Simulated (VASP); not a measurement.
Here is a VASP 6.6.1 calculation.

INCAR

```
SYSTEM = ZrC
  PREC = Accurate
  ENCUT = 600
  EDIFF = 1E-6
  ISMEAR = 0
  SIGMA = 0.1
  LREAL = .False.
  LASPH = .True.
  NELM = 120
  ALGO = Normal
  ISIF = 2
  LWAVE = .False.
  LCHARG = .False.
  GGA = PE
  NBANDS = 15
  GGA_COMPAT = .False.
```

The input KPOINTS:

```
regular mesh
0
Gamma
  8 8 8
  0 0 0
```

File POSCAR:

```
ZrC
1.0
    0.0000000000      2.3502110000      2.3502110000
    2.3502110000      0.0000000000      2.3502110000
    2.3502110000      2.3502110000      0.0000000000
Zr C
1 1
Direct
    0.5000000000      0.5000000000      0.5000000000
    0.0000000000      0.0000000000      0.0000000000
```

Potentials or basis: VASP PAW PBE potentials, release 64 (Zr_sv, C).

Launch:

```bash
$ cat potpaw_PBE.64/Zr_sv/POTCAR potpaw_PBE.64/C/POTCAR > POTCAR
$ mpirun -np 1 vasp_std > vasp.out
```

Estimate the pressure.

1.3 GPa.

Predict the band gap on the k mesh.

zero (bands 8 and 9 overlap by 1.31 eV).

Cost: the PBE single point behind this (2 atoms in its input) took 15 s of wall time on one MPI rank of Intel Xeon (Emerald Rapids). The host was shared, so the time is rough.
